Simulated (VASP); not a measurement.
# Ti14Sn (a cell with a defect) in VASP: settings compared, part 2 of 2

VASP 6.6.1.

**3. Single point, PBEsol**

INCAR reads:

```
PREC = Accurate
ENCUT = 400
EDIFF = 1E-6
ISMEAR = 1
SIGMA = 0.1
LREAL = False
LASPH = True
NELM = 120
ALGO = Normal
ISIF = 2
LWAVE = False
LCHARG = False
GGA = PS
NBANDS = 104
GGA_COMPAT = False
```

KPOINTS reads:

```
regular mesh
0
Gamma
  4 4 2
```

POSCAR reads:

```
Ti14Sn
1.0
    5.8787149800      0.0000000600      0.0000000000
   -2.9393575400      5.0911164800      0.0000000000
    0.0000000000      0.0000000000      9.2970418700
Ti Sn
14 1
Direct
    0.1671125000      0.3305464600      0.1269487500
    0.3354810500      0.1620520400      0.8655541600
    0.1588062000      0.8355830900      0.1173172900
    0.3096918700      0.7109888900      0.3606304300
    0.1936453700      0.7823065900      0.6313780300
    0.3441524600      0.6568216800      0.8746093800
    0.6618102700      0.3391112200      0.1178306500
    0.7874681200      0.1888270900      0.3610670400
    0.7156857100      0.3046928000      0.6318464700
    0.8406438800      0.1538063000      0.8751114600
    0.6554284000      0.8425424200      0.1209416700
    0.8053222500      0.6935603400      0.3631422400
    0.6984815900      0.8002758800      0.6292961000
    0.8474972600      0.6504290700      0.8715260000
    0.2517642600      0.2465283500      0.4962235300
```

Potentials or basis: VASP PAW PBE potentials, release 64 (Ti_sv, Sn_d).

The run is started by

```bash
cat potpaw_PBE.64/Ti_sv/POTCAR potpaw_PBE.64/Sn_d/POTCAR > POTCAR
mpirun -np 1 vasp_std > vasp.out
```

OUTCAR:

```text
PREC = Accurate
   ENCUT = 400
   EDIFF = 1E-6
   ISMEAR = 1
   LREAL = False
   LASPH = True
   NELM = 120
   ISIF = 2
   GGA = PS

 ion  position               nearest neighbor table
   1  0.167  0.331  0.127-  10 2.87   6 2.88   7 2.88   3 2.89
   2  0.335  0.162  0.866-   3 2.87   7 2.88   6 2.88  10 2.89
   3  0.159  0.836  0.117-   4 2.66  14 2.79   2 2.87   1 2.89  11 2.90  12 2.92   7 2.92   6 2.92

   4  0.310  0.711  0.361-   3 2.66   5 2.70   8 2.81  11 2.85  15 2.87  12 2.92
   5  0.194  0.782  0.631-   6 2.66   4 2.70   9 2.81  14 2.85  15 2.87  13 2.92
   6  0.344  0.657  0.875-   5 2.66  11 2.79   1 2.88   2 2.88  14 2.90  13 2.91  10 2.92   3 2.92

   7  0.662  0.339  0.118-   8 2.66  14 2.79   2 2.88   1 2.88  11 2.90  12 2.91   3 2.92  10 2.92

   8  0.787  0.189  0.361-   7 2.66   9 2.70   4 2.81  11 2.85  15 2.87  12 2.92
   9  0.716  0.305  0.632-  10 2.66   8 2.70   5 2.81  14 2.85  15 2.87  13 2.92
  10  0.841  0.154  0.875-   9 2.66  11 2.79   1 2.87   2 2.89  14 2.90  13 2.92   6 2.92   7 2.92

  11  0.655  0.843  0.121-  12 2.72  10 2.79   6 2.79   4 2.85   8 2.85   3 2.90   7 2.90
  12  0.805  0.694  0.363-  13 2.70  11 2.72   7 2.91   4 2.92   3 2.92   8 2.92  15 3.23  15 3.24

  13  0.698  0.800  0.629-  12 2.70  14 2.72   6 2.91  10 2.92   9 2.92   5 2.92  15 3.23  15 3.24

  14  0.847  0.650  0.872-  13 2.72   3 2.79   7 2.79   9 2.85   5 2.85  10 2.90   6 2.90
  15  0.252  0.247  0.496-   5 2.87   9 2.87   8 2.87   4 2.87  12 3.23  13 3.23  12 3.24  13 3.24

  LATTYP: Found a hexagonal cell.
 ALAT       =     5.8787149800
 C/A-ratio  =     1.5814751866

  Lattice vectors:

 A1 = (   5.8787149800,   0.0000000600,   0.0000000000)
 A2 = (  -2.9393575400,   5.0911164800,   0.0000000000)
 A3 = (   0.0000000000,   0.0000000000,   9.2970418700)

Analysis of symmetry for initial positions (statically):
=====================================================================
 Subroutine PRICEL returns:
 Original cell was already a primitive cell.

 Routine SETGRP: Setting up the symmetry group for a
 hexagonal supercell.

 Subroutine GETGRP returns: Found  1 space group operations
 (whereof  1 operations were pure point group operations)
 out of a pool of 24 trial point group operations.

The static configuration has the point symmetry C_1 .

Analysis of symmetry for dynamics (positions and initial velocities):
=====================================================================
 Subroutine PRICEL returns:
 Original cell was already a primitive cell.

 Routine SETGRP: Setting up the symmetry group for a
 hexagonal supercell.

 Subroutine GETGRP returns: Found  1 space group operations
 (whereof  1 operations were pure point group operations)
 out of a pool of 24 trial point group operations.

The dynamic configuration has the point symmetry C_1 .

 Subroutine INISYM returns: Found  1 space group operations
 (whereof  1 operations are pure point group operations),
 and found     1 'primitive' translations

----------------------------------------------------------------------------------------

[... 100 lines left out ...]
   ions per type =              14   1
   NGX,Y,Z   is equivalent  to a cutoff of  11.31, 11.31, 11.44 a.u.
   NGXF,Y,Z  is equivalent  to a cutoff of  22.62, 22.62, 22.89 a.u.
 SYSTEM =  unknown system
   PREC   = accura    normal or accurate (medium, high low for compatibility)
   ISTART =      0    job   : 0-new  1-cont  2-samecut
   ICHARG =      2    charge: 1-file 2-atom 10-const
   ISPIN  =      1    spin polarized calculation?
   LNONCOLLINEAR =      F non collinear calculations
   LSORBIT =      F    spin-orbit coupling
   LASPH  =      T    aspherical Exc in radial PAW
   ENCUT  =  400.0 eV  29.40 Ry    5.42 a.u.   9.59  9.59 15.16*2*pi/ulx,y,z
   NELM   =    120;   NELMIN=  2; NELMDL= -5     # of ELM steps
   EDIFF  = 0.1E-05   stopping-criterion for ELM
   LREAL  =      F    real-space projection
   EDIFFG = 0.1E-04   stopping-criterion for IOM
   NSW    =      0    number of steps for IOM
   IBRION =     -1    ionic relax: 0-MD 1-quasi-New 2-CG
   NFREE  =      0    steps in history (QN), initial steepest desc. (CG)
   ISIF   =      2    stress and relaxation
   ISYM   =      2    0-nonsym 1-usesym 2-fastsym
   POTIM  = 0.5000    time-step for ionic-motion
   TEBEG  =    0.0;   TEEND  =   0.0 temperature during run
   PSTRESS=    0.0 pullay stress
   NELECT =     182.0000    total number of electrons
   NUPDOWN=      -1.0000    fix difference up-down
   EMIN   =  10.00;   EMAX   =-10.00  energy-range for DOS
   EFERMI =   0.00;   METHOD = LEGACY
   ISMEAR =     1;   SIGMA  =   0.10  broadening in eV -4-tet -1-fermi 0-gaus
   EFERMI_NEDOS =   21; number of points for ismear=-14 and -15
   IALGO  =     38    algorithm
   IMIX   =      4    mixing-type and parameters
     AMIX     =   0.40;   BMIX     =  1.00
     AMIX_MAG =   1.60;   BMIX_MAG =  1.00
  volume/ion in A,a.u.               =      18.55       125.18
  Fermi-wavevector in a.u.,A,eV,Ry     =   1.421080  2.685452 27.476538  2.019469
  Thomas-Fermi vector in A             =   2.541928
   LORBIT       =      0    0 simple, 1 ext, 2 COOP (PROOUT), +10 PAW based schemes
   GGA     = PS    functional components
   LHFCALC =     F    Hartree Fock is set to
   AEXX    =    0.0000 exact exchange contribution
   IVDW    =     0    specifies the selected vdW correction
   LEPSILON=     F    determine dielectric tensor
   LRPA    =     F    only Hartree local field effects (RPA)
 non-spin polarized calculation
 Methfessel and Paxton  Order N= 1 SIGMA  =   0.10
  energy-cutoff  :      400.00
  volume of cell :      278.25
 maximum number of plane-waves:      5107
 NGX is ok and might be reduce to    40
   NGX = 19   NGY = 19   NGZ = 31

 number of electron     182.0000029 magnetization

 Free energy of the ion-electron system (eV)
  ---------------------------------------------------
  ext. energy  EPLUGINS =         0.00000000
  ---------------------------------------------------
  free energy    TOTEN  =      -119.00939634 eV

  energy without entropy =     -119.01063259  energy(sigma->0) =     -119.00980842

 E-fermi :   7.7531     XC(G=0): -11.3543

 val. band max:        7.7481248049   @ k =   0.5000   0.0000   0.0000
 cond. band min:       7.7593974210   @ k =   0.5000   0.5000   0.0000
 fundamental gap:      0.0112726160
 Fermi energy:         7.7530987748

 k-point     1 :       0.0000    0.0000    0.0000
  band No.  band energies     occupation
      1     -48.8362      2.00000
      2     -48.8069      2.00000
      3     -48.7794      2.00000
      4     -48.7312      2.00000
      5     -48.6631      2.00000
      6     -48.6278      2.00000
[... 2109 lines left out ...]
    102       8.6186     -0.00000
    103       8.6747     -0.00000
 [bands above 103 left out]

------------------------ aborting loop because EDIFF is reached ----------------------------------------

  FORCE on cell =-STRESS in cart. coord.  units (eV):
  Direction    XX          YY          ZZ          XY          YZ          ZX
  --------------------------------------------------------------------------------------
  -------------------------------------------------------------------------------------
  Total      -11.4411451    -13.6782808    -12.1264470     -1.9079760     -2.0850057      3.6114267
  in kB      -65.8779157    -78.7593041    -69.8238722    -10.9860930    -12.0054266     20.7945325
  external PRESSURE =     -71.4870307 kB  Pullay stress =       0.0000000 kB

 VOLUME and BASIS-vectors are now :
 -----------------------------------------------------------------------------
  energy-cutoff  :      400.00
  volume of cell :      278.25
      direct lattice vectors                 reciprocal lattice vectors
     5.878714980  0.000000060  0.000000000     0.170105201  0.098210286  0.000000000
    -2.939357540  5.091116480  0.000000000    -0.000000002  0.196420569  0.000000000
     0.000000000  0.000000000  9.297041870     0.000000000  0.000000000  0.107561095

 POSITION                                       TOTAL-FORCE (eV/Angst)
 -----------------------------------------------------------------------------------
      0.01081      1.68285      1.18025        -0.021918      0.012998     -0.048582
      1.49587      0.82503      8.04709         0.023388     -0.011409      0.047058
     -1.52250      4.25405      1.09070         0.015549     -0.032721     -0.036463
     -0.26926      3.61973      3.35280         0.025778     -0.023626     -0.006197
     -1.16109      3.98281      5.86995        -0.021765      0.014560      0.015496
      0.09254      3.34396      8.13128        -0.017054      0.034081      0.044540
      2.89382      1.72645      1.09548         0.038529      0.002654     -0.044037
      4.07427      0.96134      3.35686         0.024636     -0.012439     -0.011264
      3.31171      1.55123      5.87430        -0.022784      0.008088      0.008435
      4.48981      0.78305      8.13595        -0.038119     -0.002846      0.037278
      1.37654      4.28948      1.12440        -0.026377      0.016026      0.015391
      2.69564      3.53100      3.37615        -0.014501      0.005823     -0.027515
      1.75388      4.07430      5.85059         0.012486     -0.007897      0.028235
      3.07035      3.31141      8.10261         0.027122     -0.015305     -0.015727
      0.75542      1.25510      4.61341        -0.004970      0.012013     -0.006649
 -----------------------------------------------------------------------------------
    total drift:                                0.000918     -0.000649     -0.000069

  FREE ENERGIE OF THE ION-ELECTRON SYSTEM (eV)
  ---------------------------------------------------
  free  energy   TOTEN  =      -119.0093963413 eV

  energy  without entropy=     -119.0106325860  energy(sigma->0) =     -119.00980842
```

Run time: 31 min. Hardware: 1 thread of Intel Xeon 8259CL, shared host; peak memory 0.47 GiB.

What came out:

| Item | Value |
| --- | --- |
| Free energy | -119.0094 eV |
| Pressure | -7.1 GPa |
| Largest force | 0.059 eV/Å |
| Band gap on the k mesh | zero (bands 91 and 92 overlap by 0.40 eV) |

Forces on the atoms (eV/Å):
```
Ti  -0.022  0.013 -0.049
Ti   0.023 -0.011  0.047
Ti   0.016 -0.033 -0.036
Ti   0.026 -0.024 -0.006
Ti  -0.022  0.015  0.015
Ti  -0.017  0.034  0.045
Ti   0.039  0.003 -0.044
Ti   0.025 -0.012 -0.011
Ti  -0.023  0.008  0.008
Ti  -0.038 -0.003  0.037
Ti  -0.026  0.016  0.015
Ti  -0.015  0.006 -0.028
Ti   0.012 -0.008  0.028
Ti   0.027 -0.015 -0.016
Sn  -0.005  0.012 -0.007
```

Caveat: the PAW data sets were made with another functional, which shifts forces and pressure a little; spin-orbit coupling is left out, which moves the levels of the heavy elements.
